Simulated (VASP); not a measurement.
# Ga5Ag4 in VASP: single point with PBEsol

Aim: the single point of Ga5Ag4 with PBEsol.

All numbers are computed with VASP 6.6.1; they aren't measurements. Logs are shortened: lines on timing, memory, paths and dates and some standing lists are left out, and cuts for length are marked.

### Step 1. The cell of the first run

The cell holds a slab with vacuum, 9 atoms: a = 3.171 Å, b = 3.171 Å, c = 30.684 Å, α = 90.00°, β = 90.00°, γ = 90.00°.

### Step 2. Single point, PBEsol

Input file INCAR:

```
SYSTEM = Ga5Ag4
  ALGO = Normal
  DIPOL = 0.5 0.5 0.503
  EDIFF = 1E-6
  ENCUT = 400
  GGA = PS
  GGA_COMPAT = .FALSE.
  IDIPOL = 3
  ISIF = 2
  ISMEAR = 0
  LASPH = .TRUE.
  LCHARG = .TRUE.
  LDIPOL = .TRUE.
  LELF = .TRUE.
  LREAL = .FALSE.
  LVACPOTAV = .TRUE.
  LVHAR = .TRUE.
  LWAVE = .FALSE.
  NBANDS = 64
  NELM = 120
  NELMDL = -8
  PREC = Accurate
  SIGMA = 0.1
```

Input file KPOINTS:

```
k-points
0
G
  8 8 1
  0 0 0
```

Input file POSCAR:

```
Ga5Ag4
1.0
    3.1710000000      0.0000000000      0.0000000000
    0.0000000000      3.1710000000      0.0000000000
    0.0000000000      0.0000000000     30.6839997274
Ga Ag
5 4
Direct
    0.5000000000      0.5000000000      0.2933124782
    0.5000000000      0.5000000000      0.3966562391
    0.5000000000      0.5000000000      0.5016653329
    0.5000000000      0.5000000000      0.6089614103
    0.5000000000      0.5000000000      0.7189163461
    0.0000000000      0.0000000000      0.3449843586
    0.0000000000      0.0000000000      0.4483281195
    0.0000000000      0.0000000000      0.5545471259
    0.0000000000      0.0000000000      0.6609263214
```

Potentials or basis: VASP PAW PBE potentials, release 64 (Ga_d, Ag).

On the command line:

```
cat potpaw_PBE.64/Ga_d/POTCAR potpaw_PBE.64/Ag/POTCAR > POTCAR
mpirun -np 1 vasp_std > vasp.out
```

OUTCAR:

```text
SYSTEM = Ga5Ag4
   EDIFF = 1E-6
   ENCUT = 400
   GGA = PS
   ISIF = 2
   ISMEAR = 0
   LASPH = .TRUE.
   LREAL = .FALSE.
   NELM = 120
   NELMDL = -8
   PREC = Accurate

 ion  position               nearest neighbor table
   1  0.500  0.500  0.293-   6 2.75   6 2.75   6 2.75   6 2.75
   2  0.500  0.500  0.397-   7 2.75   7 2.75   7 2.75   7 2.75   6 2.75   6 2.75   6 2.75   6 2.75

   3  0.500  0.500  0.502-   8 2.77   8 2.77   8 2.77   8 2.77   7 2.78   7 2.78   7 2.78   7 2.78

   4  0.500  0.500  0.609-   9 2.75   9 2.75   9 2.75   9 2.75   8 2.80   8 2.80   8 2.80   8 2.80

   5  0.500  0.500  0.719-   9 2.86   9 2.86   9 2.86   9 2.86
   6  0.000  0.000  0.345-   1 2.75   1 2.75   1 2.75   1 2.75   2 2.75   2 2.75   2 2.75   2 2.75
                             7 3.17
   7  0.000  0.000  0.448-   2 2.75   2 2.75   2 2.75   2 2.75   3 2.78   3 2.78   3 2.78   3 2.78
                             6 3.17   8 3.26
   8  0.000  0.000  0.555-   3 2.77   3 2.77   3 2.77   3 2.77   4 2.80   4 2.80   4 2.80   4 2.80
                             7 3.26   9 3.26
   9  0.000  0.000  0.661-   4 2.75   4 2.75   4 2.75   4 2.75   5 2.86   5 2.86   5 2.86   5 2.86
                             8 3.26

  LATTYP: Found a simple tetragonal cell.
 ALAT       =     3.1710000000
 C/A-ratio  =     9.6764426766

  Lattice vectors:

 A1 = (   3.1710000000,   0.0000000000,   0.0000000000)
 A2 = (   0.0000000000,   3.1710000000,   0.0000000000)
 A3 = (   0.0000000000,   0.0000000000,  30.6839997274)

Analysis of symmetry for initial positions (statically):
=====================================================================
 Subroutine PRICEL returns:
 Original cell was already a primitive cell.

 Routine SETGRP: Setting up the symmetry group for a
 simple tetragonal supercell.

 Subroutine GETGRP returns: Found  8 space group operations
 (whereof  8 operations were pure point group operations)
 out of a pool of 16 trial point group operations.

The static configuration has the point symmetry C_4v.

Analysis of symmetry for dynamics (positions and initial velocities):
=====================================================================
 Subroutine PRICEL returns:
 Original cell was already a primitive cell.

 Routine SETGRP: Setting up the symmetry group for a
 simple tetragonal supercell.

 Subroutine GETGRP returns: Found  8 space group operations
 (whereof  8 operations were pure point group operations)
 out of a pool of 16 trial point group operations.

The dynamic configuration has the point symmetry C_4v.

 Subroutine INISYM returns: Found  8 space group operations
 (whereof  8 operations are pure point group operations),
 and found     1 'primitive' translations

----------------------------------------------------------------------------------------

                                     Primitive cell

  volume of cell :     308.5350

  direct lattice vectors                    reciprocal lattice vectors
     3.171000000  0.000000000  0.000000000     0.315357931  0.000000000  0.000000000
     0.000000000  3.171000000  0.000000000     0.000000000  0.315357931  0.000000000
     0.000000000  0.000000000 30.683999727     0.000000000  0.000000000  0.032590275

  length of vectors
     3.171000000  3.171000000 30.683999727     0.315357931  0.315357931  0.032590275

  position of ions in fractional coordinates (direct lattice)
     0.500000000  0.500000000  0.293312478
     0.500000000  0.500000000  0.396656239
     0.500000000  0.500000000  0.501665333
     0.500000000  0.500000000  0.608961410
     0.500000000  0.500000000  0.718916346
     0.000000000  0.000000000  0.344984359
     0.000000000  0.000000000  0.448328119
     0.000000000  0.000000000  0.554547126
     0.000000000  0.000000000  0.660926321

  ion indices of the primitive-cell ions
   primitive index   ion index
                 1           1
                 2           2
                 3           3
                 4           4
                 5           5
                 6           6
                 7           7
                 8           8
                 9           9

----------------------------------------------------------------------------------------

 KPOINTS: k-points

Automatic generation of k-mesh.
 Grid dimensions read from file:
 generate k-points for:    8    8    1

 Generating k-lattice:

  Cartesian coordinates                     Fractional coordinates (reciprocal lattice)
     0.039419741  0.000000000  0.000000000     0.125000000  0.000000000  0.000000000
     0.000000000  0.039419741  0.000000000     0.000000000  0.125000000  0.000000000
     0.000000000  0.000000000  0.032590275     0.000000000  0.000000000  1.000000000

  Length of vectors
     0.039419741  0.039419741  0.032590275

  Shift w.r.t. Gamma in fractional coordinates (k-lattice)
     0.000000000  0.000000000  0.000000000

 Subroutine IBZKPT returns following result:
 ===========================================

 Found     15 irreducible k-points:

 Following reciprocal coordinates:
            Coordinates               Weight
  0.000000  0.000000  0.000000      1.000000
  0.125000  0.000000  0.000000      4.000000
  0.250000  0.000000  0.000000      4.000000
  0.375000  0.000000  0.000000      4.000000
  0.500000  0.000000  0.000000      2.000000
  0.125000  0.125000  0.000000      4.000000
  0.250000  0.125000  0.000000      8.000000
  0.375000  0.125000  0.000000      8.000000
  0.500000  0.125000  0.000000      4.000000
  0.250000  0.250000  0.000000      4.000000
  0.375000  0.250000  0.000000      8.000000
  0.500000  0.250000  0.000000      4.000000
  0.375000  0.375000  0.000000      4.000000
  0.500000  0.375000  0.000000      4.000000
  0.500000  0.500000  0.000000      1.000000
   k-points           NKPTS =     15   k-points in BZ     NKDIM =     15   number of bands    NBANDS=     64
   number of dos      NEDOS =    301   number of ions     NIONS =      9
   total plane-waves  NPLWV = 115200
   dimension x,y,z NGX =    24 NGY =   24 NGZ =  200
   dimension x,y,z NGXF=    48 NGYF=   48 NGZF=  400
   ions per type =               5   4
   NGX,Y,Z   is equivalent  to a cutoff of  12.58, 12.58, 10.84 a.u.
   NGXF,Y,Z  is equivalent  to a cutoff of  25.16, 25.16, 21.67 a.u.
 SYSTEM =  Ga5Ag4
   PREC   = accura    normal or accurate (medium, high low for compatibility)
   ISTART =      0    job   : 0-new  1-cont  2-samecut
   ICHARG =      2    charge: 1-file 2-atom 10-const
   ISPIN  =      1    spin polarized calculation?
   LNONCOLLINEAR =      F non collinear calculations
   LSORBIT =      F    spin-orbit coupling
   LASPH  =      T    aspherical Exc in radial PAW
   ENCUT  =  400.0 eV  29.40 Ry    5.42 a.u.   5.17  5.17 50.04*2*pi/ulx,y,z
   NELM   =    120;   NELMIN=  2; NELMDL= -8     # of ELM steps
   EDIFF  = 0.1E-05   stopping-criterion for ELM
   LREAL  =      F    real-space projection
   EDIFFG = 0.1E-04   stopping-criterion for IOM
   NSW    =      0    number of steps for IOM
   IBRION =     -1    ionic relax: 0-MD 1-quasi-New 2-CG
   NFREE  =      0    steps in history (QN), initial steepest desc. (CG)
   ISIF   =      2    stress and relaxation
   ISYM   =      2    0-nonsym 1-usesym 2-fastsym
   POTIM  = 0.5000    time-step for ionic-motion
   TEBEG  =    0.0;   TEEND  =   0.0 temperature during run
   PSTRESS=    0.0 pullay stress
   NELECT =     109.0000    total number of electrons
   NUPDOWN=      -1.0000    fix difference up-down
   EMIN   =  10.00;   EMAX   =-10.00  energy-range for DOS
   EFERMI =   0.00;   METHOD = LEGACY
   ISMEAR =     0;   SIGMA  =   0.10  broadening in eV -4-tet -1-fermi 0-gaus
   EFERMI_NEDOS =   21; number of points for ismear=-14 and -15
   IALGO  =     38    algorithm
   IMIX   =      4    mixing-type and parameters
     AMIX     =   0.40;   BMIX     =  1.00
     AMIX_MAG =   1.60;   BMIX_MAG =  1.00
  volume/ion in A,a.u.               =      34.28       231.34
  Fermi-wavevector in a.u.,A,eV,Ry     =   1.157308  2.186994 18.223114  1.339361
  Thomas-Fermi vector in A             =   2.293920
   LORBIT       =      0    0 simple, 1 ext, 2 COOP (PROOUT), +10 PAW based schemes
   GGA     = PS    functional components
   LHFCALC =     F    Hartree Fock is set to
   AEXX    =    0.0000 exact exchange contribution
   IVDW    =     0    specifies the selected vdW correction
   LEPSILON=     F    determine dielectric tensor
   LRPA    =     F    only Hartree local field effects (RPA)
 non-spin polarized calculation
 Gauss-broadening in eV      SIGMA  =   0.10
  energy-cutoff  :      400.00
  volume of cell :      308.54
 maximum number of plane-waves:      5653
 NGX is ok and might be reduce to    24
   NGX = 11   NGY = 11   NGZ =101

 dipolmoment           0.000000      0.000000      0.004776 electrons x Angstroem

 number of electron     108.9999973 magnetization

 dipolmoment           0.000000      0.000000     -0.003192 electrons x Angstroem

 Free energy of the ion-electron system (eV)
  ---------------------------------------------------
  ext. energy  EPLUGINS =         0.00000000
  ---------------------------------------------------
  free energy    TOTEN  =       -28.62952052 eV

  energy without entropy =      -28.61468213  energy(sigma->0) =      -28.62210132

 E-fermi :   1.6178     XC(G=0):  -6.4891

 val. band max:        1.5201572564   @ k =   0.2500   0.0000   0.0000
 cond. band min:       1.6616869491   @ k =   0.3750   0.2500   0.0000
 fundamental gap:      0.1415296928
 Fermi energy:         1.6178093395

 k-point     1 :       0.0000    0.0000    0.0000
  band No.  band energies     occupation
      1     -13.6825      2.00000
      2     -13.6675      2.00000
      3     -13.6436      2.00000
      4     -13.6403      2.00000
      5     -13.5865      2.00000
      6     -13.5529      2.00000
[... 56 lines left out ...]
     63       7.1273      0.00000
     64       7.1273      0.00000

 k-point     2 :       0.1250    0.0000    0.0000
  band No.  band energies     occupation
      1     -13.6682      2.00000
      2     -13.6536      2.00000
      3     -13.6329      2.00000
      4     -13.6259      2.00000
      5     -13.5760      2.00000
      6     -13.5675      2.00000
[... 56 lines left out ...]
     63       6.4151      0.00000
     64       6.6896      0.00000

 k-point     3 :       0.2500    0.0000    0.0000
  band No.  band energies     occupation
      1     -13.6489      2.00000
      2     -13.6306      2.00000
      3     -13.6056      2.00000
      4     -13.6020      2.00000
      5     -13.5895      2.00000
      6     -13.5674      2.00000
[... 793 lines left out ...]
     63       4.2672      0.00000
     64       4.7787      0.00000

 k-point    15 :       0.5000    0.5000    0.0000
  band No.  band energies     occupation
      1     -13.6747      2.00000
      2     -13.6553      2.00000
      3     -13.6268      2.00000
      4     -13.6217      2.00000
      5     -13.6217      2.00000
      6     -13.5972      2.00000
[... 56 lines left out ...]
     63       3.8715      0.00000
     64       4.7274      0.00000

------------------------ aborting loop because EDIFF is reached ----------------------------------------

  FORCE on cell =-STRESS in cart. coord.  units (eV):
  Direction    XX          YY          ZZ          XY          YZ          ZX
  --------------------------------------------------------------------------------------
  -------------------------------------------------------------------------------------
  Total        0.2445836      0.2445836      1.2911380      0.0000000      0.0000000      0.0000000
  in kB        1.2700871      1.2700871      6.7046912      0.0000000      0.0000000      0.0000000
  external PRESSURE =       3.0816218 kB  Pullay stress =       0.0000000 kB

 VOLUME and BASIS-vectors are now :
 -----------------------------------------------------------------------------
  energy-cutoff  :      400.00
  volume of cell :      308.54
      direct lattice vectors                 reciprocal lattice vectors
     3.171000000  0.000000000  0.000000000     0.315357931  0.000000000  0.000000000
     0.000000000  3.171000000  0.000000000     0.000000000  0.315357931  0.000000000
     0.000000000  0.000000000 30.683999727     0.000000000  0.000000000  0.032590275

 POSITION                                       TOTAL-FORCE (eV/Angst)
 -----------------------------------------------------------------------------------
      1.58550      1.58550      9.00000        -0.000000      0.000000     -0.453142
      1.58550      1.58550     12.17100        -0.000000     -0.000000     -0.010949
      1.58550      1.58550     15.39310        -0.000000      0.000000      0.023113
      1.58550      1.58550     18.68537        -0.000000      0.000000      0.001858
      1.58550      1.58550     22.05923         0.000000      0.000000      0.023902
      0.00000      0.00000     10.58550        -0.000000      0.000000      0.195753
      0.00000      0.00000     13.75650        -0.000000      0.000000      0.220814
      0.00000      0.00000     17.01572        -0.000000      0.000000      0.007989
      0.00000      0.00000     20.27986        -0.000000      0.000000     -0.009338
 -----------------------------------------------------------------------------------
    total drift:                                0.000000     -0.000000      0.001019

  FREE ENERGIE OF THE ION-ELECTRON SYSTEM (eV)
  ---------------------------------------------------
  free  energy   TOTEN  =       -28.6295205154 eV

  energy  without entropy=      -28.6146821346  energy(sigma->0) =      -28.62210132

 vacuum level on the upper side and lower side of the slab         5.946         6.003
```

Wall time 7.7 min (1 thread of Intel Xeon 8481C, shared host); peak memory 0.41 GiB.

Results:

* Free energy: -28.6295 eV
* Largest force: 0.453 eV/Å
* Band gap on the k mesh: zero (an odd number of electrons rules out a gap without spin polarisation)

Forces on the atoms (eV/Å):
```
Ga   0.000  0.000 -0.453
Ga   0.000  0.000 -0.011
Ga   0.000  0.000  0.023
Ga   0.000  0.000  0.002
Ga   0.000  0.000  0.024
Ag   0.000  0.000  0.196
Ag   0.000  0.000  0.221
Ag   0.000  0.000  0.008
Ag   0.000  0.000 -0.009
```

Caveat: the PAW data sets were made with another functional, which shifts forces and pressure a little.

The gap in the log of VASP goes by the Fermi energy; the results here count the filled bands.